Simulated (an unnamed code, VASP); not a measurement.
# One calculation of Na, two programs

POSCAR

```
Na
1.0
    3.7664636780      0.0000000000      0.0000000000
   -1.8832318390      3.2618532276      0.0000000000
    0.0000000000      0.0000000000      6.1397460458
Na
2
Direct
    0.3333333333      0.6666666667      0.7500000000
    0.6666666667      0.3333333333      0.2500000000
```

Contents of INCAR.step1:

```
  PREC = Accurate
  ENCUT = 550
  ISMEAR = 0
  SIGMA = 0.05
  LREAL = F
  LASPH = T
  NELM = 120
  NBANDS = 14
  GGA = PE
  ALGO = Normal
  EDIFF = 1E-5
  LWAVE = T
  LCHARG = F
  GGA_COMPAT = F
```

File INCAR.step2:

```
  PREC = Accurate
  ENCUT = 550
  EDIFF = 1E-6
  ISMEAR = 0
  SIGMA = 0.05
  LREAL = F
  LASPH = T
  NELM = 120
  ALGO = Normal
  ISIF = 2
  LWAVE = F
  LCHARG = F
  METAGGA = R2SCAN
  LMIXTAU = T
  NBANDS = 14
  ISTART = 1
  GGA_COMPAT = F
```

The input KPOINTS:

```
regular mesh
0
Gamma
  12 12 8
```

Input for the unnamed code:

```yaml
crystal:
  lattice:
    - [3.766463678, 0.0, 0.0]
    - [-1.883231839, 3.2618532276, 0.0]
    - [0.0, 0.0, 6.1397460458]
  atoms:
    - { symbol: Na, position: [0.3333333333, 0.6666666667, 0.75] }
    - { symbol: Na, position: [0.6666666667, 0.3333333333, 0.25] }
basis:
  ecutwfc: 500
  ecutrho_ratio: 4
kpoints:
  mp_grid: { grid: [12, 12, 8] }
  band_path:
    path:
      - [[0.0, 0.0, 0.0], [0.5, 0.0, 0.0], [0.33333333, 0.33333333, 0.0], [0.0, 0.0, 0.0], [0.0, 0.0, 0.5], [0.5, 0.0, 0.5], [0.33333333, 0.33333333, 0.5], [0.0, 0.0, 0.5]]
      - [[0.5, 0.0, 0.5], [0.5, 0.0, 0.0]]
      - [[0.33333333, 0.33333333, 0.5], [0.33333333, 0.33333333, 0.0]]
    npoints: 14
hamiltonian:
  xc: r2scan
scf:
  occupations: { method: gaussian, width: 0.05 }
  n_extra_bands: 13
output:
  forces: true
  stress: true
  eigenvalues: true
  populations: true
  dos: { projected: true, de: 0.02, nscf_kmesh: { grid: [18, 18, 12] } }
  bader: true
```

Alike in both runs: task single point; functional r2SCAN; k mesh 12 × 12 × 8; occupations gaussian, width 0.05 eV; no spin polarisation.

```csv
,VASP,unnamed code
version,VASP 6.6.1,unnamed code
potentials or method,"VASP PAW PBE potentials, release 64 (Na_pv)","scalar-relativistic, plane waves, PAW"
plane-wave cutoff (eV),550,500
valence electrons in the cell,14,18
```

|  | VASP | unnamed code | unnamed code less VASP |
| --- | --- | --- | --- |
| gap on the k mesh at the Fermi level (eV) | none | none | - |
| pressure (GPa) | 0.0 | 0.0 | +0.05 |
| traceless stress, the component that is largest in VASP (GPa) | 0.08 | 0.00 | -0.075 |

VASP's potentials were made for PBE, not for r2SCAN. A gap of «none» marks a metal or a gap that the smearing closes. VASP's potentials hold 14 valence electrons a cell and the unnamed code's 18, so a difference there can come from the potentials and not from the codes.
